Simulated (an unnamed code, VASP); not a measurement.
**Os3RuC3 in VASP and in the unnamed code**

```
CELL_PARAMETERS angstrom
4.38088 0.00000 0.00000
0.00000 4.38088 0.00000
0.00000 0.00000 4.38088
ATOMIC_POSITIONS crystal
Ru 0.50000 0.50000 0.50000
Os 0.00000 0.50000 0.00000
Os 0.00000 0.00000 0.50000
Os 0.50000 0.00000 0.00000
C 0.50000 0.00000 0.50000
C 0.50000 0.50000 0.00000
C 0.00000 0.50000 0.50000
```

Change from the starting cell: species swapped into the LiCu3O3 type (Pm-3m, No. 221).

Alike in both runs: task relaxation of cell and atoms; functional PBE; k mesh 4 × 4 × 4; occupations gaussian, width 0.1 eV; no spin polarisation.

```csv
,VASP,unnamed code
version,VASP 6.6.1,unnamed code
potentials or method,"VASP PAW PBE potentials, release 64 (Ru_sv, Os_sv_GW, C)","scalar-relativistic, plane waves, PAW"
plane-wave cutoff (eV),700,420
valence electrons in the cell,76,76
```

The unnamed code gave:

```
gap on the k mesh at the Fermi level, each at its own relaxed structure (eV)  : none
relaxed volume (Å³/atom)                                                      : 10.96
relaxed length of the cell vector where the two differ most in proportion (Å) : 4.249
```

Q: Which values does VASP return?

A: gap on the k mesh at the Fermi level, each at its own relaxed structure (eV): none; relaxed volume (Å³/atom): 10.97; relaxed length of the cell vector where the two differ most in proportion (Å): 4.250.

A gap of «none» marks a metal or a gap that the smearing closes.

Neither program's run includes spin-orbit coupling.

How long it took:

- unnamed code: 12 s of wall time on 1 thread of an Arm Neoverse V2, started by `dft run input.yaml --threads 1 --pin off --max-ram 2048MiB --backend cpu --events-out ev --progress --plain --runs-dir out`.

Each run was timed once on a shared host, so it is rough. The unnamed code's time covers its whole relaxation, of 5 steps. The unnamed code was a development build.
